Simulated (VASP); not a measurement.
# AcSb (F-43m) in VASP: a series of runs, part 2 of 2

VASP 6.6.1. The steps go on from the part before.

### Step 4. Single point, PBE (55.45 Å³/atom)

This run uses another cell than the first one, of 55.45 Å³/atom.

INCAR

```
PREC = Accurate
ENCUT = 520
EDIFF = 1E-6
ISMEAR = 0
SIGMA = 0.05
LREAL = False
LASPH = True
NELM = 100
ALGO = Normal
ISIF = 2
LWAVE = False
LCHARG = False
GGA = PE
NBANDS = 15
```

KPOINTS

```
Automatic mesh
0
Gamma
  8 8 8
```

POSCAR

```
AcSb
1.0
    0.0000000000      3.8131917093      3.8131917093
    3.8131917093      0.0000000000      3.8131917093
    3.8131917093      3.8131917093      0.0000000000
Ac Sb
1 1
Direct
    0.0000000000      0.0000000000      0.0000000000
    0.2500000000      0.2500000000      0.2500000000
```

Potentials or basis: VASP PAW PBE potentials, release 64 (Ac, Sb).

Launch:

```console
$ cat potpaw_PBE.64/Ac/POTCAR potpaw_PBE.64/Sb/POTCAR > POTCAR
$ mpirun -np 1 vasp_std > vasp.out
```

OUTCAR:

```text
PREC = Accurate
   ENCUT = 520
   EDIFF = 1E-6
   ISMEAR = 0
   LREAL = False
   LASPH = True
   NELM = 100
   ISIF = 2
   GGA = PE

 ion  position               nearest neighbor table
   1  0.000  0.000  0.000-   2 3.30   2 3.30   2 3.30   2 3.30
   2  0.250  0.250  0.250-   1 3.30   1 3.30   1 3.30   1 3.30

  LATTYP: Found a face centered cubic cell.
 ALAT       =     7.6263834186

  Lattice vectors:

 A1 = (   0.0000000000,   3.8131917093,   3.8131917093)
 A2 = (   3.8131917093,   0.0000000000,   3.8131917093)
 A3 = (   3.8131917093,   3.8131917093,   0.0000000000)

Analysis of symmetry for initial positions (statically):
=====================================================================
 Subroutine PRICEL returns:
 Original cell was already a primitive cell.

 Routine SETGRP: Setting up the symmetry group for a
 face centered cubic supercell.

 Subroutine GETGRP returns: Found 24 space group operations
 (whereof 24 operations were pure point group operations)
 out of a pool of 48 trial point group operations.

The static configuration has the point symmetry T_d .

Analysis of symmetry for dynamics (positions and initial velocities):
=====================================================================
 Subroutine PRICEL returns:
 Original cell was already a primitive cell.

 Routine SETGRP: Setting up the symmetry group for a
 face centered cubic supercell.

 Subroutine GETGRP returns: Found 24 space group operations
 (whereof 24 operations were pure point group operations)
 out of a pool of 48 trial point group operations.

The dynamic configuration has the point symmetry T_d .

 Subroutine INISYM returns: Found 24 space group operations
 (whereof 24 operations are pure point group operations),
 and found     1 'primitive' translations

----------------------------------------------------------------------------------------

                                     Primitive cell

  volume of cell :     110.8909
[... 118 lines left out ...]
   LEPSILON=     F    determine dielectric tensor
   LRPA    =     F    only Hartree local field effects (RPA)
 non-spin polarized calculation
 Gauss-broadening in eV      SIGMA  =   0.05
  energy-cutoff  :      520.00
  volume of cell :      110.89
 maximum number of plane-waves:      3002
   NGX = 21   NGY = 21   NGZ = 21

 number of electron      16.0000000 magnetization

 Free energy of the ion-electron system (eV)
  ---------------------------------------------------
  ext. energy  EPLUGINS =         0.00000000
  ---------------------------------------------------
  free energy    TOTEN  =        -9.62171473 eV

  energy without entropy =       -9.62171473  energy(sigma->0) =       -9.62171473

 E-fermi :   2.6758     XC(G=0):  -7.4830

 val. band max:        2.4686378406   @ k =  -0.2500   0.5000   0.2500
 cond. band min:       3.8586465404   @ k =   0.0000   0.0000   0.0000
 fundamental gap:      1.3900086998
 Fermi energy:         2.6757907695

 k-point     1 :       0.0000    0.0000    0.0000
  band No.  band energies     occupation
      1     -32.7887      2.00000
      2     -12.4488      2.00000
      3     -12.4488      2.00000
      4     -12.4488      2.00000
      5      -5.3036      2.00000
      6       1.6246      2.00000
      7       1.6246      2.00000
      8       1.6246      2.00000
      9       3.8586      0.00000
     10       5.1628      0.00000
     11       5.1628      0.00000
     12       6.8224      0.00000
     13       6.8224      0.00000
     14       6.8224      0.00000
[... 401 lines left out ...]
      2     -12.5655      2.00000
      3     -12.4901      2.00000
      4     -12.4724      2.00000
      5      -4.7768      2.00000
      6       1.2282      2.00000
      7       1.7205      2.00000
      8       2.1323      2.00000
      9       4.3507      0.00000
     10       5.1446      0.00000
     11       5.4582      0.00000
     12       6.4732      0.00000
     13       6.6978      0.00000
     14       6.9145      0.00000
     15       7.5640      0.00000

 [... further k-points ...]

------------------------ aborting loop because EDIFF is reached ----------------------------------------

  FORCE on cell =-STRESS in cart. coord.  units (eV):
  Direction    XX          YY          ZZ          XY          YZ          ZX
  --------------------------------------------------------------------------------------
  -------------------------------------------------------------------------------------
  Total       -0.7473905     -0.7473905     -0.7473905      0.0000000     -0.0000000      0.0000000
  in kB      -10.7984702    -10.7984702    -10.7984702      0.0000000     -0.0000000      0.0000000
  external PRESSURE =     -10.7984702 kB  Pullay stress =       0.0000000 kB

 VOLUME and BASIS-vectors are now :
 -----------------------------------------------------------------------------
  energy-cutoff  :      520.00
  volume of cell :      110.89
      direct lattice vectors                 reciprocal lattice vectors
     0.000000000  3.813191709  3.813191709    -0.131123751  0.131123751  0.131123751
     3.813191709  0.000000000  3.813191709     0.131123751 -0.131123751  0.131123751
     3.813191709  3.813191709  0.000000000     0.131123751  0.131123751 -0.131123751

 POSITION                                       TOTAL-FORCE (eV/Angst)
 -----------------------------------------------------------------------------------
      0.00000      0.00000      0.00000         0.000000      0.000000      0.000000
      1.90660      1.90660      1.90660        -0.000000     -0.000000     -0.000000
 -----------------------------------------------------------------------------------
    total drift:                                0.000000      0.000000      0.000000

  FREE ENERGIE OF THE ION-ELECTRON SYSTEM (eV)
  ---------------------------------------------------
  free  energy   TOTEN  =        -9.6217147282 eV

  energy  without entropy=       -9.6217147281  energy(sigma->0) =       -9.62171473
```

stdout:

```text
POSCAR found type information on POSCAR AcSb
 POSCAR found :  2 types and       2 ions
 scaLAPACK will be used
 LDA part: xc-table for (Slater+PW92), standard interpolation
 POSCAR, INCAR and KPOINTS ok, starting setup
 FFT: planning ... GRIDC
 FFT: planning ... GRID_SOFT
 FFT: planning ... GRID
 WAVECAR not read
 entering main loop
```

It took 43 s on 1 thread of Intel Xeon Platinum 8488C (Sapphire Rapids), shared host; peak memory 0.27 GiB.

What came out:

```yaml
Free_energy: -9.6217 eV
Pressure: -1.1 GPa
Band_gap_on_the_k_mesh: 1.39 eV
```

Caveat: spin-orbit coupling is left out, which moves the levels of the heavy elements. A k mesh can miss the band edges.

### Step 5. Single point, PBE (52.25 Å³/atom)

This run uses another cell than the first one, of 52.25 Å³/atom.

INCAR: that of step 4 with these lines changed.

```diff
@@ -2,3 +2,3 @@
 ENCUT = 520
-EDIFF = 1E-6
+EDIFF = 1E-7
 ISMEAR = 0
@@ -8,3 +8,3 @@
 NELM = 100
-ALGO = Normal
+ALGO = Fast
 ISIF = 2
```

KPOINTS is that of step 4.

POSCAR

```
AcSb
1.0
    0.0000000000      3.7384038812      3.7384038812
    3.7384038812      0.0000000000      3.7384038812
    3.7384038812      3.7384038812      0.0000000000
Ac Sb
1 1
Direct
    0.0000000000      0.0000000000      0.0000000000
    0.2500000000      0.2500000000      0.2500000000
```

Potentials or basis: VASP PAW PBE potentials, release 64 (Ac, Sb).

Launch:

```console
$ cat potpaw_PBE.64/Ac/POTCAR potpaw_PBE.64/Sb/POTCAR > POTCAR
$ mpirun -np 1 vasp_std > vasp.out
```

OUTCAR:

```text
PREC = Accurate
   ENCUT = 520
   EDIFF = 1E-7
   ISMEAR = 0
   LREAL = False
   LASPH = True
   NELM = 100
   ISIF = 2
   GGA = PE

 ion  position               nearest neighbor table
   1  0.000  0.000  0.000-   2 3.24   2 3.24   2 3.24   2 3.24
   2  0.250  0.250  0.250-   1 3.24   1 3.24   1 3.24   1 3.24

  LATTYP: Found a face centered cubic cell.
 ALAT       =     7.4768077624

  Lattice vectors:

 A1 = (   0.0000000000,   3.7384038812,   3.7384038812)
[... 618 lines left out ...]

------------------------ aborting loop because EDIFF is reached ----------------------------------------

  FORCE on cell =-STRESS in cart. coord.  units (eV):
  Direction    XX          YY          ZZ          XY          YZ          ZX
  --------------------------------------------------------------------------------------
  -------------------------------------------------------------------------------------
  Total        0.4128208      0.4128208      0.4128208      0.0000000     -0.0000000      0.0000000
  in kB        6.3297057      6.3297057      6.3297057      0.0000000     -0.0000000      0.0000000
  external PRESSURE =       6.3297057 kB  Pullay stress =       0.0000000 kB

 VOLUME and BASIS-vectors are now :
 -----------------------------------------------------------------------------
  energy-cutoff  :      520.00
  volume of cell :      104.49
      direct lattice vectors                 reciprocal lattice vectors
     0.000000000  3.738403881  3.738403881    -0.133746919  0.133746919  0.133746919
     3.738403881  0.000000000  3.738403881     0.133746919 -0.133746919  0.133746919
     3.738403881  3.738403881  0.000000000     0.133746919  0.133746919 -0.133746919

 POSITION                                       TOTAL-FORCE (eV/Angst)
 -----------------------------------------------------------------------------------
      0.00000      0.00000      0.00000         0.000000      0.000000      0.000000
      1.86920      1.86920      1.86920        -0.000000     -0.000000     -0.000000
 -----------------------------------------------------------------------------------
    total drift:                                0.000000      0.000000      0.000000

  FREE ENERGIE OF THE ION-ELECTRON SYSTEM (eV)
  ---------------------------------------------------
  free  energy   TOTEN  =        -9.6321180415 eV

  energy  without entropy=       -9.6321180415  energy(sigma->0) =       -9.63211804
```

OSZICAR:

```text
N       E                     dE             d eps       ncg     rms          rms(c)
DAV:   1     0.124773080488E+03    0.12477E+03   -0.53767E+03   870   0.860E+02
DAV:   2     0.466146663787E+01   -0.12011E+03   -0.11455E+03   974   0.202E+02
DAV:   3    -0.915827639679E+01   -0.13820E+02   -0.13472E+02  1316   0.738E+01
DAV:   4    -0.102001343730E+02   -0.10419E+01   -0.10387E+01  1663   0.213E+01
[... 15 lines left out ...]
RMM:  20    -0.963211831670E+01   -0.52144E-06   -0.51353E-06  1515   0.116E-02    0.160E-02
RMM:  21    -0.963211971604E+01   -0.13993E-05   -0.60604E-06  1468   0.148E-02    0.957E-03
RMM:  22    -0.963211831208E+01    0.14040E-05   -0.21313E-06  1402   0.949E-03    0.658E-03
RMM:  23    -0.963211805937E+01    0.25271E-06   -0.12322E-06  1363   0.527E-03    0.477E-03
RMM:  24    -0.963211804147E+01    0.17899E-07   -0.29952E-07  1006   0.320E-03
   1 F= -.96321180E+01 E0= -.96321180E+01  d E =-.774765E-24
```

It took 71 s on 1 thread of Intel Xeon Platinum 8488C (Sapphire Rapids), shared host; peak memory 0.27 GiB.

What came out:

```
Free energy            : -9.6321 eV
Pressure               : 0.6 GPa
Band gap on the k mesh : 1.33 eV
```

Caveat: spin-orbit coupling is left out, which moves the levels of the heavy elements.

### Step 6. The runs side by side

| cell | gap on the mesh (eV) | pressure (GPa) |
| --- | --- | --- |
| a = 5.339 Å, angles 60.0°, 2 atoms | 1.36 | -0.3 |
| a = 5.323 Å, angles 60.0°, 2 atoms | 1.35 | 0.0 |
| a = 5.393 Å, angles 60.0°, 2 atoms | 1.39 | -1.1 |
| a = 5.287 Å, angles 60.0°, 2 atoms | 1.33 | 0.6 |

Alike in all rows: task single point; level PBE; potentials or basis VASP PAW PBE potentials, release 64 (Ac, Sb); no spin polarisation; k mesh 8 × 8 × 8; cutoff (eV) 520; smearing gaussian 0.05 eV.

Caveats: spin-orbit coupling is left out, which moves the levels of the heavy elements.

Absolute energies hang on the potentials; compare differences alone.
